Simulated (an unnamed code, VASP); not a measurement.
This is a calculation of I for the unnamed code.

File input.yaml:

```yaml
crystal:
  lattice:
    - [0.0, 2.3656004428, 3.9098401324]
    - [2.1922454667, 0.0, 3.9098401324]
    - [2.1922454667, 2.3656004428, 0.0]
  atoms:
    - { symbol: I, position: [0.0, 0.0, 0.0] }
hamiltonian:
  xc: pbe
  pseudopotentials: { kind: paw }
kpoints:
  mp_grid: { grid: [9, 9, 9] }
scf:
  occupations: { method: fermi_dirac, width: 0.05 }
output:
  forces: true
  stress: true
relax:
  f_tol: 0.01
  max_steps: 40
  cell: { stress_tol: 0.05 }
```

Potentials or basis: unnamed-code PAW.

Run with:

```sh
$ dft run input.yaml --threads 2 --pin off --max-ram 5632MiB --backend cpu --events-out ev --progress --plain --runs-dir out
```

**Question.** Set up the same calculation for VASP 6.6.1. Potentials there: VASP PAW PBE potentials, release 64 (I).

**Answer.** As run (the cutoff follows the program's own potentials):

INCAR

```
SYSTEM = I
PREC = Accurate ; ENCUT = 600
EDIFF = 1E-6 ; ISMEAR = -1
SIGMA = 0.05 ; LREAL = .FALSE.
LASPH = .TRUE. ; NELM = 100
ALGO = Normal ; ISIF = 3
LWAVE = .FALSE. ; LCHARG = .FALSE.
GGA = PE ; IBRION = 2
NSW = 60 ; EDIFFG = -0.01
```

KPOINTS

```
regular mesh
0
G
  9 9 9
  0 0 0
```

The input POSCAR:

```
I
1.0
    0.0000000000      2.3656004428      3.9098401324
    2.1922454667      0.0000000000      3.9098401324
    2.1922454667      2.3656004428      0.0000000000
I
1
Direct
    0.0000000000      0.0000000000      0.0000000000
```

Potentials or basis: VASP PAW PBE potentials, release 64 (I).

Command:

```console
$ cat potpaw_PBE.64/I/POTCAR > POTCAR
$ mpirun -np 1 vasp_std > vasp.out
```

Both were run:

|  | VASP | unnamed code | unnamed code less VASP |
| --- | --- | --- | --- |
| relaxed volume (Å³/atom) | 47.59 | 48.04 | +0.454 |
| relaxed cell length with the largest relative difference (Å) | 5.074 | 5.123 | +0.0491 |

VASP's potentials hold 7 valence electrons a cell and the unnamed code's 17, so a difference there can come from the potentials and not from the codes.

Neither program's run includes spin-orbit coupling. Noted on VASP's run: the volume moved by over 15 %. Noted on the unnamed code's run: the volume moved by over 15 %; the plane-wave basis is chosen anew once the cell has moved, so the energies of steps on either side of that aren't comparable.

Cost of the runs:

|  | unnamed code | VASP |
| --- | --- | --- |
| wall time | 27 s | not given |
| run on | 2 threads | 1 core |
| processor | Intel Xeon at 2.7 GHz | Intel Xeon 6975P-C |
| launch command | `dft run input.yaml --threads 2 --pin off --max-ram 5632MiB --backend cpu --events-out ev --progress --plain --runs-dir out` | `mpirun -np 1 vasp_std > vasp.out` |

Each time is that of a single run on a shared host, so it is rough. The unnamed code's time covers its whole relaxation, of 14 steps. The unnamed code was a development build.
